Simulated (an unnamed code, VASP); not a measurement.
Two plane-wave programs on H4WO5

```xyz
10
Lattice="14.0200 0.0000 0.0000 0.0000 14.0200 0.0000 0.0000 0.0000 11.2700" Properties=species:S:1:pos:R:3 pbc="T T T"
W     7.0095    7.0095    5.0521
O     7.0095    7.0095    6.7721
O     8.8410    7.2723    4.5000
O     9.5189    6.6150    4.7528
O     6.7466    8.8410    4.5000
O     7.4039    9.5189    4.7528
H     5.1779    6.7466    4.5000
H     4.5000    7.4039    4.7528
H     7.2723    5.1779    4.5000
H     6.6150    4.5000    4.7528
```

Alike in both runs: task single point; functional PBE; k mesh 1 × 1 × 1; occupations gaussian, width 0.01 eV; non-collinear spin, spin-orbit coupling.

```csv
,VASP,unnamed code
version,VASP 6.6.1,unnamed code
potentials or method,"VASP PAW PBE potentials, release 64 (W_sv, O, H)","plane waves, PAW"
plane-wave cutoff (eV),520,420
valence electrons in the cell,48,48
```

The unnamed code gave:

```
rms of the force components (eV/Å) : 0.209
```

Problem. Estimate VASP's values.

Solution. rms of the force components (eV/Å): 0.107.

One of these differences is far larger than is usual between the two programs; its cause wasn't traced. The unnamed code's warnings: xc potential rough in thin density.

Cost of the runs:

- unnamed code: 40 s of wall time on 2 threads of an Arm Neoverse V1, started by `dft run input.yaml --threads 2 --pin off --max-ram 5120MiB --backend cpu --events-out ev --progress --plain --runs-dir out`.

Each run was timed once on a host shared with other jobs, which can slow it. A time includes anything else that the run computed. The unnamed code was a development build. These times show the scale of the cost.
